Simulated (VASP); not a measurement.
# MoS2 in VASP: single point with r2SCAN

Aim: the single point of MoS2 with r2SCAN.

All numbers are computed with VASP 6.6.1; they aren't measurements. Logs are shortened: lines on timing, memory, paths and dates and some standing lists are left out, and cuts for length are marked.

## 1. The cell of the first run

The cell holds a sheet with vacuum, 3 atoms: a = 3.183 Å, b = 3.183 Å, c = 30.040 Å, α = 90.00°, β = 90.00°, γ = 120.00°.

## 2. Single point, r2SCAN

The input, POSCAR:

```
MoS2
1.0
    3.1834833287      0.0000000000      0.0000000000
   -1.5917416643      2.7569774352      0.0000000000
    0.0000000000      0.0000000000     30.0399999981
S Mo
2 1
Direct
    0.6666666667      0.3333333333      0.2332773234
    0.6666666667      0.3333333333      0.3366294676
    0.3333333333      0.6666666667      0.2849533955
```

The input, INCAR.step1:

```
PREC = Accurate
ENCUT = 440
ISMEAR = 0
SIGMA = 0.03
LREAL = False
LASPH = True
NELM = 120
LDIPOL = True
IDIPOL = 3
DIPOL = 0.5 0.5 0.285
NBANDS = 20
GGA = PE
ALGO = Normal
EDIFF = 1E-5
LWAVE = True
LCHARG = False
GGA_COMPAT = False
NELMDL = -8
```

The input, INCAR.step2:

```
PREC = Accurate
ENCUT = 440
EDIFF = 1E-6
ISMEAR = 0
SIGMA = 0.03
LREAL = False
LASPH = True
NELM = 120
ALGO = Normal
ISIF = 2
LWAVE = False
LCHARG = False
LDIPOL = True
IDIPOL = 3
DIPOL = 0.5 0.5 0.285
METAGGA = R2SCAN
LMIXTAU = True
NBANDS = 20
ISTART = 1
GGA_COMPAT = False
```

The input, KPOINTS:

```
Automatic mesh
0
Gamma
  12 12 1
```

Potentials or basis: VASP PAW PBE potentials, release 64 (S, Mo_sv).

On the command line:

```
cat potpaw_PBE.64/S/POTCAR potpaw_PBE.64/Mo_sv/POTCAR > POTCAR
cp INCAR.step1 INCAR
mpirun -np 1 vasp_std > vasp.out
cp INCAR.step2 INCAR
mpirun -np 1 vasp_std > vasp.out
```

OUTCAR:

```text
PREC = Accurate
   ENCUT = 440
   EDIFF = 1E-6
   ISMEAR = 0
   LREAL = False
   LASPH = True
   NELM = 120
   ISIF = 2
   METAGGA = R2SCAN
   ISTART = 1

 ion  position               nearest neighbor table
   1  0.667  0.333  0.233-   3 2.41   3 2.41   3 2.41
   2  0.667  0.333  0.337-   3 2.41   3 2.41   3 2.41
   3  0.333  0.667  0.285-   1 2.41   2 2.41   1 2.41   2 2.41   1 2.41   2 2.41

  LATTYP: Found a hexagonal cell.
 ALAT       =     3.1834833287
 C/A-ratio  =     9.4362045899

  Lattice vectors:

 A1 = (   3.1834833287,   0.0000000000,   0.0000000000)
 A2 = (  -1.5917416643,   2.7569774352,   0.0000000000)
 A3 = (   0.0000000000,   0.0000000000,  30.0399999981)

Analysis of symmetry for initial positions (statically):
=====================================================================
 Subroutine PRICEL returns:
 Original cell was already a primitive cell.

 Routine SETGRP: Setting up the symmetry group for a
 hexagonal supercell.

 Subroutine GETGRP returns: Found 12 space group operations
 (whereof  6 operations were pure point group operations)
 out of a pool of 24 trial point group operations.

The static configuration has the point symmetry C_3v.
 The point group associated with its full space group is D_3h.

Analysis of symmetry for dynamics (positions and initial velocities):
=====================================================================
 Subroutine PRICEL returns:
 Original cell was already a primitive cell.

 Routine SETGRP: Setting up the symmetry group for a
 hexagonal supercell.

 Subroutine GETGRP returns: Found 12 space group operations
 (whereof  6 operations were pure point group operations)
 out of a pool of 24 trial point group operations.

The dynamic configuration has the point symmetry C_3v.
 The point group associated with its full space group is D_3h.

 Subroutine INISYM returns: Found 12 space group operations
 (whereof  6 operations are pure point group operations),
 and found     1 'primitive' translations

----------------------------------------------------------------------------------------

                                     Primitive cell

  volume of cell :     263.6548

  direct lattice vectors                    reciprocal lattice vectors
     3.183483329  0.000000000  0.000000000     0.314121325  0.181358031  0.000000000
[... 86 lines left out ...]
   IBRION =     -1    ionic relax: 0-MD 1-quasi-New 2-CG
   NFREE  =      0    steps in history (QN), initial steepest desc. (CG)
   ISIF   =      2    stress and relaxation
   ISYM   =      2    0-nonsym 1-usesym 2-fastsym
   POTIM  = 0.5000    time-step for ionic-motion
   TEBEG  =    0.0;   TEEND  =   0.0 temperature during run
   PSTRESS=    0.0 pullay stress
   NELECT =      26.0000    total number of electrons
   NUPDOWN=      -1.0000    fix difference up-down
   EMIN   =  10.00;   EMAX   =-10.00  energy-range for DOS
   EFERMI =   0.00;   METHOD = LEGACY
   ISMEAR =     0;   SIGMA  =   0.03  broadening in eV -4-tet -1-fermi 0-gaus
   EFERMI_NEDOS =   21; number of points for ismear=-14 and -15
   IALGO  =     38    algorithm
   IMIX   =      4    mixing-type and parameters
     AMIX     =   0.40;   BMIX     =  1.00
     AMIX_MAG =   1.60;   BMIX_MAG =  1.00
  volume/ion in A,a.u.               =      87.88       593.08
  Fermi-wavevector in a.u.,A,eV,Ry     =   0.756346  1.429287  7.783346  0.572060
  Thomas-Fermi vector in A             =   1.854446
   LORBIT       =      0    0 simple, 1 ext, 2 COOP (PROOUT), +10 PAW based schemes
   METAGGA = R2SCAN    functional components
   LHFCALC =     F    Hartree Fock is set to
   AEXX    =    0.0000 exact exchange contribution
   IVDW    =     0    specifies the selected vdW correction
   LEPSILON=     F    determine dielectric tensor
   LRPA    =     F    only Hartree local field effects (RPA)
 non-spin polarized calculation
 Gauss-broadening in eV      SIGMA  =   0.03
  energy-cutoff  :      440.00
  volume of cell :      263.65
 maximum number of plane-waves:      5647
 NGX is ok and might be reduce to    24

 dipolmoment           0.000000      0.000000      0.000000 electrons x Angstroem

 number of electron      25.9999999 magnetization

 dipolmoment           0.000000      0.000000     -0.000001 electrons x Angstroem

 Free energy of the ion-electron system (eV)
  ---------------------------------------------------
  ext. energy  EPLUGINS =         0.00000000
  ---------------------------------------------------
  free energy    TOTEN  =       -45.00022631 eV

  energy without entropy =      -45.00022631  energy(sigma->0) =      -45.00022631

 E-fermi :  -3.1954     XC(G=0):  -2.5660

 val. band max:       -3.4781065021   @ k =   0.0000   0.0000   0.0000
 cond. band min:      -1.7866183251   @ k =   0.3333   0.3333   0.0000
 fundamental gap:      1.6914881770
 Fermi energy:        -3.1954477555

 k-point     1 :       0.0000    0.0000    0.0000
  band No.  band energies     occupation
      1     -66.3395      2.00000
      2     -39.7524      2.00000
      3     -39.5438      2.00000
      4     -39.5438      2.00000
      5     -18.3165      2.00000
      6     -16.9135      2.00000
[... 426 lines left out ...]
     19       4.6431      0.00000
     20       6.7509      0.00000

------------------------ aborting loop because EDIFF is reached ----------------------------------------

 vacuum level on the upper side and lower side of the slab       (xc-potential included)        -0.021        -0.023

  FORCE on cell =-STRESS in cart. coord.  units (eV):
  Direction    XX          YY          ZZ          XY          YZ          ZX
  --------------------------------------------------------------------------------------
  -------------------------------------------------------------------------------------
  Total       -0.0083501     -0.0083501     -0.0363852     -0.0000000      0.0000000      0.0000000
  in kB       -0.0507418     -0.0507418     -0.2211056     -0.0000000      0.0000000      0.0000000
  external PRESSURE =      -0.1075298 kB  Pullay stress =       0.0000000 kB

 VOLUME and BASIS-vectors are now :
 -----------------------------------------------------------------------------
  energy-cutoff  :      440.00
  volume of cell :      263.65
      direct lattice vectors                 reciprocal lattice vectors
     3.183483329  0.000000000  0.000000000     0.314121325  0.181358031  0.000000000
    -1.591741664  2.756977435  0.000000000     0.000000000  0.362716063  0.000000000
     0.000000000  0.000000000 30.039999998     0.000000000  0.000000000  0.033288948

 POSITION                                       TOTAL-FORCE (eV/Angst)
 -----------------------------------------------------------------------------------
      1.59174      0.91899      7.00765        -0.000000     -0.000000     -0.005845
      1.59174      0.91899     10.11235        -0.000000     -0.000000      0.005845
     -0.00000      1.83798      8.56000         0.000000      0.000000     -0.000000
 -----------------------------------------------------------------------------------
    total drift:                                0.000000     -0.000000     -0.000249

  FREE ENERGIE OF THE ION-ELECTRON SYSTEM (eV)
  ---------------------------------------------------
  free  energy   TOTEN  =       -45.0002263085 eV

  energy  without entropy=      -45.0002263085  energy(sigma->0) =      -45.00022631

 vacuum level on the upper side and lower side of the slab         2.590         2.587
```

OUTCAR.step1:

```text
PREC = Accurate
   ENCUT = 440
   ISMEAR = 0
   LREAL = False
   LASPH = True
   NELM = 120
   GGA = PE
   EDIFF = 1E-5
   NELMDL = -8

 ion  position               nearest neighbor table
[... 659 lines left out ...]
      1.59174      0.91899     10.11235        -0.000000      0.000000      0.191213
     -0.00000      1.83798      8.56000         0.000000     -0.000000     -0.000000
 -----------------------------------------------------------------------------------
    total drift:                                0.000000      0.000000      0.000159

  FREE ENERGIE OF THE ION-ELECTRON SYSTEM (eV)
  ---------------------------------------------------
  free  energy   TOTEN  =       -21.8493745148 eV

  energy  without entropy=      -21.8493745148  energy(sigma->0) =      -21.84937451

 vacuum level on the upper side and lower side of the slab         2.585         2.585
```

Wall time 7.1 min (1 thread of Intel Xeon 8481C, shared host); peak memory 0.42 GiB.

Results:

```
Free energy            : -45.0002 eV
Largest force          : 0.006 eV/Å
Band gap on the k mesh : 1.69 eV (least direct gap 1.77 eV)
```

Forces in eV/Å, atoms in the order of the input:
```
S    0.000  0.000 -0.006
S    0.000  0.000  0.006
Mo   0.000  0.000  0.000
```

Levels at points of the mesh, in eV from the valence-band top:
```tsv
k point	band 10	band 11	band 12	band 13	band 14	band 15	band 16	band 17
(0.00, 0.00, 0.00)	-1.91	-1.71	-1.71	0.00	2.89	2.89	3.15	3.15
(0.50, 0.00, 0.00)	-3.43	-2.04	-1.17	-0.70	2.32	2.86	4.16	4.53
```

Caveat: the PAW data sets were made with another functional, which shifts forces and pressure a little.
